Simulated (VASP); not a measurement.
Write the native input for VASP 6.6.1 that does the following.

| Quantity | Value |
| --- | --- |
| Task | single point |
| Functional | PBEsol |
| Potentials or basis | VASP PAW PBE potentials, release 64 (Zn) |
| Cutoff | 500 eV |
| k mesh | 8 × 8 × 8 |
| Occupations | gaussian, width 0.1 eV |
| Spin | no spin polarisation |
| Dipole correction | no |
| Further INCAR settings | ALGO = Normal; EDIFF = 1e-06; NBANDS = 19 |

The structure of Zn lies in POSCAR:

```
Zn
1.0
   -2.4256828237      2.4256828237      1.3232547571
    2.4256828237     -2.4256828237      1.3232547571
    2.4256828237      2.4256828237     -1.3232547571
Zn
2
Direct
    0.0000000000      0.0000000000      0.0000000000
    0.7500000000      0.2500000000      0.5000000000
```

One way to write it, as run:

INCAR

```
SYSTEM = Zn
PREC     = Accurate       ! precision mode
ENCUT    = 500            ! plane-wave cutoff, eV
EDIFF    = 1E-6           ! SCF threshold, eV
ISMEAR   = 0              ! smearing method
SIGMA    = 0.1            ! smearing width, eV
LREAL    = .False.        ! projectors in reciprocal space
LASPH    = .True.         ! aspherical terms in the spheres
NELM     = 120            ! most SCF steps
ALGO     = Normal         ! electronic algorithm
ISIF     = 2              ! what is computed and relaxed
LWAVE    = .False.        ! write WAVECAR
LCHARG   = .False.        ! write CHGCAR
GGA      = PS             ! functional
NBANDS   = 19             ! bands
GGA_COMPAT= .False.
```

KPOINTS

```
Automatic mesh
0
Gamma
  8 8 8
  0 0 0
```

Potentials or basis: VASP PAW PBE potentials, release 64 (Zn).

Command:

```console
$ cat potpaw_PBE.64/Zn/POTCAR > POTCAR
$ mpirun -np 1 vasp_std > vasp.out
```

Results of the run:

```
Pressure               : 3.3 GPa
Band gap on the k mesh : zero (bands 12 and 13 overlap by 6.01 eV)
```

Caveat: the stress differs along the axes, from -2 to 6 GPa; the PAW data sets were made with another functional, which shifts forces and pressure a little.

It used 35 s of CPU time on 1 thread of Intel Xeon 8481C, with other jobs on the host.
